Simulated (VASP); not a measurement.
A run of VASP 6.6.1 is set up as follows.

File POSCAR:

```
Ag
1.0
    2.7514544691      0.0000000000      0.0000000000
    0.0000000000      2.7514544691      0.0000000000
    0.0000000000      0.0000000000      2.7514544691
Ag
1
Direct
    0.0000000000      0.0000000000      0.0000000000
```

Contents of INCAR.step1:

```
PREC = Accurate ; ENCUT = 520
ISMEAR = -1 ; SIGMA = 0.05
LREAL = False ; LASPH = True
NELM = 60 ; NBANDS = 12
GGA = PE ; ALGO = Normal
EDIFF = 1E-4 ; LWAVE = True
LCHARG = False
```

INCAR.step2

```
PREC = Accurate ; ENCUT = 520
EDIFF = 1E-8 ; ISMEAR = -1
SIGMA = 0.05 ; LREAL = False
LASPH = True ; NELM = 60
ALGO = Normal ; ISIF = 2
LWAVE = False ; LCHARG = False
METAGGA = R2SCAN ; LMIXTAU = True
LEFG = True ; NBANDS = 12
ISTART = 1
```

Contents of KPOINTS:

```
Automatic mesh
0
Gamma
  12 12 12
```

Potentials or basis: VASP PAW PBE potentials, release 64 (Ag).

Run with:

```bash
$ cat potpaw_PBE.64/Ag/POTCAR > POTCAR
$ cp INCAR.step1 INCAR
$ mpirun -np 1 vasp_std > vasp.out
$ cp INCAR.step2 INCAR
$ mpirun -np 1 vasp_std > vasp.out
```

Q: What does it give for the pressure?

A: -2.6 GPa.

Q: What does it give for the band gap on the k mesh?

A: Zero (an odd number of electrons rules out a gap without spin polarisation).

Caveat: the PAW data sets were made with another functional, which shifts forces and pressure a little.

Cost: the VASP run behind this took 56 s (wall time) on one MPI rank of Intel Xeon Platinum 8375C (Ice Lake). The host was shared, so the time is rough.
